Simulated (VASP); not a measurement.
Runs of VASP 6.6.1 on Li. The structure is that of space group Fm-3m (No. 225), or close to it. The cells are those of the table. 

| cell | gap on the mesh (eV) | pressure (GPa) |
| --- | --- | --- |
| a = 3.209, b = 3.209, c = 3.114 Å, angles 61.0, 61.0, 58.1°, 1 atom | none | -1.0 |
| a = 3.161, b = 3.161, c = 3.114 Å, angles 60.5, 60.5, 59.0°, 1 atom | none | -0.6 |
| a = 3.197, b = 3.197, c = 3.114 Å, angles 60.9, 60.9, 58.3°, 1 atom | none | (a) |
| a = 3.185, b = 3.185, c = 3.114 Å, angles 60.7, 60.7, 58.5°, 1 atom | none | -0.8 |

Alike in all rows: task single point; level r2SCAN; potentials or basis VASP PAW PBE potentials, release 64 (Li_sv); no spin polarisation; k mesh 18 × 18 × 18; cutoff (eV) 830; smearing gaussian 0.15 eV.

Q: Estimate the missing entries.

A: (a) -0.9.

Caveats: the PAW data sets were made with another functional, which shifts forces and pressure a little.

A gap of «none» marks levels without a gap at the run's occupations.

Run times: 4 timed runs behind this (r2SCAN single point) took 16 to 19 min of wall time each, on one MPI rank of virtual AMD Turin. Launch command: `mpirun -np 1 vasp_std > vasp.out`. The hosts were shared with other jobs.
